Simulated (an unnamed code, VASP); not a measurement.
# TePb in VASP and in the unnamed code

Contents of INCAR:

```
  PREC = Accurate
  ENCUT = 500
  EDIFF = 1E-6
  ISMEAR = 0
  SIGMA = 0.01
  LREAL = False
  LASPH = True
  NELM = 120
  ALGO = Normal
  ISIF = 2
  LWAVE = False
  LCHARG = True
  LELF = True
  LVHAR = True
  NBANDS = 17
  GGA_COMPAT = False
```

Contents of KPOINTS:

```
Automatic mesh
0
Gamma
  6 6 6
```

File POSCAR:

```
TePb
1.0
    3.1270939218      3.1270939218      0.0000000000
   -3.1270939218      3.1270939218      0.0000000000
    0.0000000000      3.1270939218      3.1962231779
Te Pb
1 1
Direct
    0.5000000000      0.5000000000      0.0000000000
    0.0000000000      0.0000000000      0.0000000000
```

Input for the unnamed code:

```yaml
crystal:
  lattice:
    - [3.12709392184, 3.12709392184, 0.0]
    - [-3.12709392184, 3.12709392184, 0.0]
    - [0.0, 3.12709392184, 3.19622317793]
  atoms:
    - { symbol: Te, position: [0.5, 0.5, 0.0] }
    - { symbol: Pb, position: [0.0, 0.0, 0.0] }
kpoints:
  mp_grid: { grid: [6, 6, 6] }
scf:
  occupations: { method: fixed }
  convergence: { dr2_threshold: 1.0e-10 }
hamiltonian:
  xc: lda
  pseudopotentials: { kind: all_electron, lapw: { basis_error: 0.0005 } }
output:
  forces: true
  stress: true
  eigenstates:
    kpoints:
      - [0.0, 0.0, 0.0]
      - [0.5, 0.0, 0.0]
      - [0.0, 0.5, 0.5]
      - [0.0, -0.5, 0.0]
      - [0.5, 0.0, 0.5]
      - [-0.5, -0.5, -0.5]
      - [-0.5, 0.5, 0.0]
      - [0.0, 0.0, -0.5]
  eigenvalues: true
```

Change from the starting cell: film at in-plane strain -0.02.

Alike in both runs: task single point; functional LDA; k mesh 6 × 6 × 6; no spin polarisation.

```csv
,VASP,unnamed code
version,VASP 6.6.1,unnamed code
potentials or method,"VASP PAW LDA potentials, release 64 (Te, Pb_d), cutoff 500 eV","all-electron LAPW, scalar-relativistic"
occupations,"gaussian, width 0.01 eV",fixed
```

The unnamed code gave:

```
gap on the k mesh at the Fermi level (eV)                     : 0.45
pressure (GPa)                                                : 2.2
traceless stress, the component that is largest in VASP (GPa) : -2.17
```

What did VASP give for the same quantities?

gap on the k mesh at the Fermi level (eV): 0.43; pressure (GPa): 2.2; traceless stress, the component that is largest in VASP (GPa): -2.19.

LDA's correlation is that of Perdew and Zunger in VASP and of Perdew and Wang (1992) in the unnamed code. The unnamed code ran all-electron here, and VASP with PAW potentials.

Neither program's run includes spin-orbit coupling.

Time and hardware:

- unnamed code: 11 s of wall time on 1 thread of an Intel Xeon Platinum 8488C (Sapphire Rapids), started by `dft run input.yaml --threads 1 --pin off --max-ram 3072MiB --backend cpu --events-out ev --progress --plain --runs-dir out`.

Each run was timed once on a shared host, so it is rough. A run may also have computed things that aren't shown. The unnamed code was a development build. These times show the scale of the cost.
